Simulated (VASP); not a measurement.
Set up this calculation in VASP 6.6.1, as the native input.

```
Task                   : single point
Functional             : PBE
Potentials or basis    : VASP PAW PBE potentials, release 64 (V_sv, Mo_sv, N)
Cutoff                 : 600 eV
k mesh                 : 5 × 5 × 3
Occupations            : gaussian, width 0.15 eV
Spin                   : collinear spin, ferromagnetic start
Starting moments       : [2.0, 1.0, 0.0, 0.0] μB
Dipole correction      : no
Further INCAR settings : ALGO = Normal; EDIFF = 1e-06; NBANDS = 30
```

The structure of VMoN2 lies in POSCAR:

```
VMoN2
1.0
    2.8190021735      0.0000000026      0.0000000000
   -1.4095010890      2.4413274943      0.0000000000
    0.0000000000      0.0000000000      5.4616267390
V Mo N
1 1 2
Direct
    0.0000000000      0.0000000000      0.0000000000
    0.0000000000      0.0000000000      0.5000000000
    0.6666666667      0.3333333333      0.7647285174
    0.3333333333      0.6666666667      0.2352714826
```

The input as run:

INCAR

```
SYSTEM = VMoN2
PREC = Accurate
ENCUT = 600
EDIFF = 1E-6
ISMEAR = 0
SIGMA = 0.15
LREAL = .FALSE.
LASPH = .TRUE.
NELM = 200
ALGO = Normal
ISIF = 2
LWAVE = .FALSE.
LCHARG = .TRUE.
ISPIN = 2
MAGMOM = 2 1 0 0
LORBIT = 11
LMAXMIX = 4
GGA = PE
LELF = .TRUE.
LVHAR = .TRUE.
NBANDS = 30
GGA_COMPAT = .FALSE.
```

KPOINTS

```
Automatic mesh
0
G
  5 5 3
  0 0 0
```

Potentials or basis: VASP PAW PBE potentials, release 64 (V_sv, Mo_sv, N).

Run with:

```bash
$ cat potpaw_PBE.64/V_sv/POTCAR potpaw_PBE.64/Mo_sv/POTCAR potpaw_PBE.64/N/POTCAR > POTCAR
$ mpirun -np 1 vasp_std > vasp.out
```

It gave:

```yaml
Pressure: 0.1 GPa
Largest_force: 0.074 eV/Å
Net_moment: 0.00 μB per cell
Valence_electrons_inside_the_program's_atomic_spheres: V 11.70; Mo 12.56; N 3.71
```

Caveat: the k points lie up to 0.51 Å⁻¹ apart; the moments typed at the start vanished in this run.

It took 81 s on 1 thread of Intel Xeon 8481C, with other jobs on the host, peak memory 0.2 GiB.
